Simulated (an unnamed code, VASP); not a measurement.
# Pt: VASP beside the unnamed code

POSCAR

```
Pt
1.0
   -1.6079833000      1.6079833000      1.5604567000
    1.6079833000     -1.6079833000      1.5604567000
    1.6079833000      1.6079833000     -1.5604567000
Pt
1
Direct
    0.0000000000      0.0000000000      0.0000000000
```

Contents of INCAR.step1:

```
SYSTEM = Pt
PREC = Accurate ; ENCUT = 520
ISMEAR = 0 ; SIGMA = 0.15
LREAL = .False. ; LASPH = .True.
NELM = 60 ; NBANDS = 11
GGA = PE ; ALGO = Normal
EDIFF = 1E-4 ; LWAVE = .True.
LCHARG = .False.
```

INCAR.step2

```
SYSTEM = Pt
PREC = Accurate ; ENCUT = 520
EDIFF = 1E-7 ; ISMEAR = 0
SIGMA = 0.15 ; LREAL = .False.
LASPH = .True. ; NELM = 60
ALGO = Normal ; ISIF = 2
LWAVE = .False. ; LCHARG = .False.
METAGGA = R2SCAN ; LMIXTAU = .True.
NBANDS = 11 ; ISTART = 1
```

KPOINTS

```
regular mesh
0
Gamma
  22 22 22
  0 0 0
```

Input for the unnamed code:

```yaml
crystal:
  lattice:
    - [-1.6079833, 1.6079833, 1.5604567]
    - [1.6079833, -1.6079833, 1.5604567]
    - [1.6079833, 1.6079833, -1.5604567]
  atoms:
    - { symbol: Pt, position: [0.0, 0.0, 0.0] }
basis:
  ecutwfc: 500
kpoints:
  mp_grid: { grid: [22, 22, 22] }
hamiltonian:
  xc: r2scan
scf:
  occupations: { method: gaussian, width: 0.15 }
output:
  forces: true
  stress: true
  eigenvalues: true
```

Change from the starting cell: strain +0.015 along x and y, -0.015 along z, atoms carried along.

Alike in both runs: task single point; functional r2SCAN; k mesh 22 × 22 × 22; occupations gaussian, width 0.15 eV; no spin polarisation.

|  | VASP | unnamed code |
| --- | --- | --- |
| version | VASP 6.6.1 | unnamed code |
| potentials or method | VASP PAW PBE potentials, release 64 (Pt) | scalar-relativistic, plane waves, PAW |
| plane-wave cutoff (eV) | 520 | 500 |
| valence electrons in the cell | 10 | 18 |

The unnamed code gave:

* gap on the k mesh at the Fermi level (eV): none
* pressure (GPa): -9.7
* traceless stress, the component that is largest in VASP (GPa): -1.83

Task: Estimate VASP's values.

Result: gap on the k mesh at the Fermi level (eV): none; pressure (GPa): -9.2; traceless stress, the component that is largest in VASP (GPa): -1.85.

VASP's potentials were made for PBE, not for r2SCAN. A gap of «none» marks a metal or a gap that the smearing closes. VASP's potentials hold 10 valence electrons a cell and the unnamed code's 18, so a difference there can come from the potentials and not from the codes.

Neither program's run includes spin-orbit coupling.

Cost of the runs:

- unnamed code: 48 s of wall time on 1 thread of an Intel Xeon at 2.5 GHz (Skylake/Cascade Lake), started by `dft run input.yaml --threads 1 --pin off --max-ram 2560MiB --backend cpu --events-out ev --progress --plain --runs-dir out`.

Each time is that of a single run on a shared host, so it is rough. A run may also have computed things that aren't shown. The unnamed code was a development build. These times show the scale of the cost.
